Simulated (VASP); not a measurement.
# SnO2 (C222_1) in VASP: further runs

Runs on SnO2. Level: PBEsol+D3(BJ). Tasks: single point.

Everything below comes from runs of VASP 6.6.1. Logs are shortened: lines on timing, memory, paths and dates and some standing lists are left out, and cuts for length are marked.

### 1 The cell of the first run

Symmetry: C222_1, No. 20, orthorhombic system. Conventional cell: a = 3.125 Å, b = 5.412 Å, c = 9.945 Å, α = 90.00°, β = 90.00°, γ = 90.00°. Sn (site symmetry 2) has 6 O at 2.05 to 2.06 Å within 2.7 Å. O (site symmetry 1) has 3 Sn at 2.05 to 2.06 Å and 3 O at 2.68 Å within 2.7 Å.

### 2 Single point, PBEsol+D3(BJ) (atoms displaced along a vibrational mode, the cell strained)

INCAR

```
PREC     = Accurate       # precision mode
ENCUT    = 520            # plane-wave cutoff, eV
EDIFF    = 1E-6           # SCF threshold, eV
ISMEAR   = 0              # smearing method
SIGMA    = 0.05           # smearing width, eV
LREAL    = F              # projectors in reciprocal space
LASPH    = T              # aspherical terms in the spheres
NELM     = 100            # most SCF steps
ALGO     = Normal         # electronic algorithm
ISIF     = 2              # what is computed and relaxed
LWAVE    = F              # write WAVECAR
LCHARG   = F              # write CHGCAR
GGA      = PS             # functional
IVDW     = 12             # dispersion correction
NBANDS   = 35             # bands
```

KPOINTS

```
regular mesh
0
Gamma
  12 12 4
```

POSCAR

```
SnO2
1.0
    3.1248703633      0.0000000000      0.0000000000
   -1.5624351817      2.7062171182      0.0000000000
    0.0000000000      0.0000000000      9.9445321517
Sn O
2 4
Direct
   -0.1948457596      0.0000000000      0.5000000000
    0.1948457596      0.0000000000      0.0000000000
    0.4690545010      0.3333333333      0.4003665319
    0.8642788324      0.3333333333      0.0996334681
    0.1357211676      0.6666666667      0.5996334681
    0.5309454990      0.6666666667      0.9003665319
```

Potentials or basis: VASP PAW PBE potentials, release 64 (Sn_d, O).

Launch:

```
> cat potpaw_PBE.64/Sn_d/POTCAR potpaw_PBE.64/O/POTCAR > POTCAR
> mpirun -np 1 vasp_std > vasp.out
```

OUTCAR:

```text
PREC = Accurate
   ENCUT = 520
   EDIFF = 1E-6
   ISMEAR = 0
   LREAL = F
   LASPH = T
   NELM = 100
   ISIF = 2
   GGA = PS
   IVDW = 12
 IVDW          = 12

 ion  position               nearest neighbor table
   1  0.805  0.000  0.500-   5 2.05   3 2.05   3 2.06   5 2.06   3 2.06   5 2.06
   2  0.195  0.000  0.000-   4 2.05   6 2.05   6 2.06   4 2.06   6 2.06   4 2.06
   3  0.469  0.333  0.400-   1 2.05   1 2.06   1 2.06
   4  0.864  0.333  0.100-   2 2.05   2 2.06   2 2.06
   5  0.136  0.667  0.600-   1 2.05   1 2.06   1 2.06
   6  0.531  0.667  0.900-   2 2.05   2 2.06   2 2.06

  LATTYP: Found a hexagonal cell.
 ALAT       =     3.1248703633
 C/A-ratio  =     3.1823823057

  Lattice vectors:

 A1 = (   3.1248703633,   0.0000000000,   0.0000000000)
 A2 = (  -1.5624351817,   2.7062171182,   0.0000000000)
 A3 = (   0.0000000000,   0.0000000000,   9.9445321517)

Analysis of symmetry for initial positions (statically):
=====================================================================
 Subroutine PRICEL returns:
 Original cell was already a primitive cell.

 Routine SETGRP: Setting up the symmetry group for a
 hexagonal supercell.

 Subroutine GETGRP returns: Found  4 space group operations
 (whereof  2 operations were pure point group operations)
 out of a pool of 24 trial point group operations.

The static configuration has the point symmetry C_2 .
 The point group associated with its full space group is D_2 .

Analysis of symmetry for dynamics (positions and initial velocities):
=====================================================================
 Subroutine PRICEL returns:
 Original cell was already a primitive cell.

 Routine SETGRP: Setting up the symmetry group for a
 hexagonal supercell.

 Subroutine GETGRP returns: Found  4 space group operations
 (whereof  2 operations were pure point group operations)
 out of a pool of 24 trial point group operations.

The dynamic configuration has the point symmetry C_2 .
 The point group associated with its full space group is D_2 .

 Subroutine INISYM returns: Found  4 space group operations
 (whereof  2 operations are pure point group operations),
 and found     1 'primitive' translations

----------------------------------------------------------------------------------------

                                     Primitive cell

  volume of cell :      84.0967

  direct lattice vectors                    reciprocal lattice vectors
     3.124870363  0.000000000  0.000000000     0.320013275  0.184759751  0.000000000
    -1.562435182  2.706217118  0.000000000     0.000000000  0.369519501  0.000000000
     0.000000000  0.000000000  9.944532152     0.000000000  0.000000000  0.100557772

  length of vectors
     3.124870363  3.124870363  9.944532152     0.369519501  0.369519501  0.100557772

  position of ions in fractional coordinates (direct lattice)
     0.805154240  0.000000000  0.500000000
     0.194845760  0.000000000  0.000000000
     0.469054501  0.333333333  0.400366532
     0.864278832  0.333333333  0.099633468
     0.135721168  0.666666667  0.599633468
     0.530945499  0.666666667  0.900366532

  ion indices of the primitive-cell ions
   primitive index   ion index
                 1           1
                 2           2
                 3           3
                 4           4
                 5           5
                 6           6

----------------------------------------------------------------------------------------

 KPOINTS: regular mesh

Automatic generation of k-mesh.
 Grid dimensions read from file:
 generate k-points for:   12   12    4

 Generating k-lattice:

  Cartesian coordinates                     Fractional coordinates (reciprocal lattice)
     0.026667773  0.015396646  0.000000000     0.083333333  0.000000000  0.000000000
     0.000000000  0.030793292  0.000000000     0.000000000  0.083333333  0.000000000
     0.000000000  0.000000000  0.025139443     0.000000000  0.000000000  0.250000000

  Length of vectors
     0.030793292  0.030793292  0.025139443

  Shift w.r.t. Gamma in fractional coordinates (k-lattice)
     0.000000000  0.000000000  0.000000000

 Subroutine IBZKPT returns following result:
 ===========================================

 Found    129 irreducible k-points:

 Following reciprocal coordinates:
            Coordinates               Weight
  0.000000  0.000000  0.000000      1.000000
  0.083333  0.000000  0.000000      4.000000
  0.000000  0.083333  0.000000      2.000000
  0.166667  0.000000  0.000000      4.000000
  0.000000  0.166667  0.000000      2.000000
  0.250000  0.000000  0.000000      4.000000
[... 16 lines left out ...]
 -0.083333  0.416667  0.000000      4.000000
 -0.416667  0.333333  0.000000      4.000000
 [... further k-points ...]
   k-points           NKPTS =    129   k-points in BZ     NKDIM =    129   number of bands    NBANDS=     35
   number of dos      NEDOS =    301   number of ions     NIONS =      6
   total plane-waves  NPLWV =  46080
   dimension x,y,z NGX =    24 NGY =   24 NGZ =   80
   dimension x,y,z NGXF=    48 NGYF=   48 NGZF=  160
   ions per type =               2   4
   NGX,Y,Z   is equivalent  to a cutoff of  12.77, 12.77, 13.37 a.u.
   NGXF,Y,Z  is equivalent  to a cutoff of  25.54, 25.54, 26.75 a.u.
 SYSTEM =  unknown system
   PREC   = accura    normal or accurate (medium, high low for compatibility)
   ISTART =      0    job   : 0-new  1-cont  2-samecut
   ICHARG =      2    charge: 1-file 2-atom 10-const
   ISPIN  =      1    spin polarized calculation?
   LNONCOLLINEAR =      F non collinear calculations
   LSORBIT =      F    spin-orbit coupling
   LASPH  =      T    aspherical Exc in radial PAW
   ENCUT  =  520.0 eV  38.22 Ry    6.18 a.u.   5.81  5.81 18.49*2*pi/ulx,y,z
   NELM   =    100;   NELMIN=  2; NELMDL= -5     # of ELM steps
   EDIFF  = 0.1E-05   stopping-criterion for ELM
   LREAL  =      F    real-space projection
   EDIFFG = 0.1E-04   stopping-criterion for IOM
   NSW    =      0    number of steps for IOM
   IBRION =     -1    ionic relax: 0-MD 1-quasi-New 2-CG
   NFREE  =      0    steps in history (QN), initial steepest desc. (CG)
   ISIF   =      2    stress and relaxation
   ISYM   =      2    0-nonsym 1-usesym 2-fastsym
   POTIM  = 0.5000    time-step for ionic-motion
   TEBEG  =    0.0;   TEEND  =   0.0 temperature during run
   PSTRESS=    0.0 pullay stress
   NELECT =      52.0000    total number of electrons
   NUPDOWN=      -1.0000    fix difference up-down
   EMIN   =  10.00;   EMAX   =-10.00  energy-range for DOS
   EFERMI =   0.00;   METHOD = LEGACY
   ISMEAR =     0;   SIGMA  =   0.05  broadening in eV -4-tet -1-fermi 0-gaus
   EFERMI_NEDOS =   21; number of points for ismear=-14 and -15
   IALGO  =     38    algorithm
   IMIX   =      4    mixing-type and parameters
     AMIX     =   0.40;   BMIX     =  1.00
     AMIX_MAG =   1.60;   BMIX_MAG =  1.00
  volume/ion in A,a.u.               =      14.02        94.59
  Fermi-wavevector in a.u.,A,eV,Ry     =   1.394707  2.635614 26.466152  1.945207
  Thomas-Fermi vector in A             =   2.518230
   LORBIT       =      0    0 simple, 1 ext, 2 COOP (PROOUT), +10 PAW based schemes
   GGA     = PS    functional components
   LHFCALC =     F    Hartree Fock is set to
   AEXX    =    0.0000 exact exchange contribution
   IVDW    =    12    specifies the selected vdW correction
   LEPSILON=     F    determine dielectric tensor
   LRPA    =     F    only Hartree local field effects (RPA)
 non-spin polarized calculation
 Gauss-broadening in eV      SIGMA  =   0.05
  energy-cutoff  :      520.00
  volume of cell :       84.10
 maximum number of plane-waves:      2284
   NGX = 11   NGY = 11   NGZ = 37

 number of electron      51.9999995 magnetization

 Free energy of the ion-electron system (eV)
  ---------------------------------------------------
  ext. energy  EPLUGINS =         0.00000000
  ---------------------------------------------------
  free energy    TOTEN  =       -38.38478810 eV

  energy without entropy =      -38.38478810  energy(sigma->0) =      -38.38478810

 E-fermi :   3.6908     XC(G=0): -10.2279

 val. band max:        3.3983850850   @ k =  -0.1667   0.4167   0.0000
 cond. band min:       6.0225475654   @ k =   0.0000   0.0000   0.0000
 fundamental gap:      2.6241624804
 Fermi energy:         3.6908033496

 k-point     1 :       0.0000    0.0000    0.0000
  band No.  band energies     occupation
      1     -16.6284      2.00000
      2     -16.6233      2.00000
      3     -16.1927      2.00000
      4     -16.1926      2.00000
      5     -16.1925      2.00000
      6     -16.1924      2.00000
[... 27 lines left out ...]
     34      15.3540      0.00000
     35      15.3886      0.00000

 k-point     2 :       0.0833    0.0000    0.0000
  band No.  band energies     occupation
      1     -16.5773      2.00000
      2     -16.5728      2.00000
      3     -16.2775      2.00000
      4     -16.2763      2.00000
      5     -16.1714      2.00000
      6     -16.1714      2.00000
[... 27 lines left out ...]
     34      15.4919      0.00000
     35      15.5246      0.00000

 k-point     3 :       0.0000    0.0833    0.0000
  band No.  band energies     occupation
      1     -16.5774      2.00000
      2     -16.5729      2.00000
      3     -16.2780      2.00000
      4     -16.2766      2.00000
      5     -16.1710      2.00000
      6     -16.1708      2.00000
[... 27 lines left out ...]
     34      15.4691      0.00000
     35      15.4745      0.00000
[... 723 lines left out ...]
 k-point    23 :      -0.0833    0.4167    0.0000
  band No.  band energies     occupation
      1     -17.1516      2.00000
      2     -17.1452      2.00000
      3     -16.1610      2.00000
      4     -16.1599      2.00000
      5     -16.0682      2.00000
      6     -16.0674      2.00000
[... 27 lines left out ...]
     34      15.6791      0.00000
     35      15.8410      0.00000

 k-point    24 :      -0.4167    0.3333    0.0000
  band No.  band energies     occupation
      1     -17.1497      2.00000
      2     -17.1462      2.00000
      3     -16.1610      2.00000
      4     -16.1603      2.00000
      5     -16.0688      2.00000
      6     -16.0685      2.00000
[... 27 lines left out ...]
     34      15.6778      0.00000
     35      15.8412      0.00000

 [... further k-points ...]

------------------------ aborting loop because EDIFF is reached ----------------------------------------

 Edisp (eV)   -0.97515

 E8    (eV) :    -0.6145

  FORCE on cell =-STRESS in cart. coord.  units (eV):
  Direction    XX          YY          ZZ          XY          YZ          ZX
  --------------------------------------------------------------------------------------
  -------------------------------------------------------------------------------------
  Total       6.24218     5.99644     2.00166    -0.00000     0.00000     0.00000
  in kB     118.92347   114.24190    38.13486    -0.00000     0.00000     0.00000
  external pressure =       90.43 kB  Pullay stress =        0.00 kB

 VOLUME and BASIS-vectors are now :
 -----------------------------------------------------------------------------
  energy-cutoff  :      520.00
  volume of cell :       84.10
      direct lattice vectors                 reciprocal lattice vectors
     3.124870363  0.000000000  0.000000000     0.320013275  0.184759751  0.000000000
    -1.562435182  2.706217118  0.000000000     0.000000000  0.369519501  0.000000000
     0.000000000  0.000000000  9.944532152     0.000000000  0.000000000  0.100557772

 POSITION                                       TOTAL-FORCE (eV/Angst)
 -----------------------------------------------------------------------------------
      2.51600      0.00000      4.97227        -0.172954      0.000000      0.000000
      0.60887      0.00000      0.00000         0.172954      0.000000      0.000000
      0.94492      0.90207      3.98146         0.060818     -0.008550     -0.777166
      2.17995      0.90207      0.99081        -0.060818     -0.008550      0.777166
     -0.61751      1.80414      5.96307         0.060818      0.008550      0.777166
      0.61751      1.80414      8.95372        -0.060818      0.008550     -0.777166
 -----------------------------------------------------------------------------------
    total drift:                               -0.000000     -0.000000     -0.000000

  FREE ENERGIE OF THE ION-ELECTRON SYSTEM (eV)
  ---------------------------------------------------
  free  energy   TOTEN  =       -39.3599388707 eV

  energy  without entropy=      -39.3599388707  energy(sigma->0) =      -39.35993887
```

Run time: 6.4 min. Hardware: 1 thread of Intel Xeon Platinum 8375C at 2.90GHz (Ice Lake), shared host; peak memory 0.42 GiB.

Results:

| Item | Value |
| --- | --- |
| Free energy | -39.3599 eV |
| Pressure | 9.0 GPa |
| Largest force | 0.780 eV/Å |
| Band gap on the k mesh | 2.62 eV (least direct gap 3.04 eV) |
| Dispersion energy per atom | -0.163 eV |

Forces on the atoms (eV/Å):
```
Sn  -0.173  0.000  0.000
Sn   0.173  0.000  0.000
O    0.061 -0.009 -0.777
O   -0.061 -0.009  0.777
O    0.061  0.009  0.777
O   -0.061  0.009 -0.777
```

Levels at points of the mesh, in eV from the valence-band top:
| k point | band 22 | band 23 | band 24 | band 25 | band 26 | band 27 | band 28 | band 29 | band 30 | band 31 |
| --- | --- | --- | --- | --- | --- | --- | --- | --- | --- | --- |
| (0.00, 0.00, 0.00) | -0.82 | -0.82 | -0.80 | -0.78 | -0.41 | 2.62 | 3.67 | 5.95 | 6.16 | 11.16 |
| (0.50, 0.00, 0.00) | -1.39 | -0.49 | -0.46 | -0.38 | -0.17 | 6.00 | 6.07 | 7.54 | 7.80 | 10.81 |
| (0.00, 0.50, 0.00) | -1.26 | -0.56 | -0.50 | -0.44 | -0.01 | 5.98 | 6.12 | 7.35 | 8.12 | 10.44 |
| (0.00, 0.00, 0.50) | -0.90 | -0.81 | -0.81 | -0.80 | -0.80 | 3.16 | 3.16 | 6.08 | 6.08 | 11.25 |
| (0.50, 0.00, 0.50) | -1.46 | -0.48 | -0.48 | -0.28 | -0.28 | 6.05 | 6.05 | 7.65 | 7.65 | 11.04 |
| (0.00, 0.50, 0.50) | -1.49 | -0.47 | -0.47 | -0.26 | -0.26 | 6.05 | 6.05 | 7.72 | 7.72 | 10.63 |

Caveat: the cell differs from its parent crystal (atoms displaced along a vibrational mode, the cell strained); the stress differs along the axes, from 4 to 12 GPa; the PAW data sets were made with another functional, which shifts forces and pressure a little; spin-orbit coupling is left out, which moves the levels of the heavy elements.

(Part 1 of 2 ends here.)
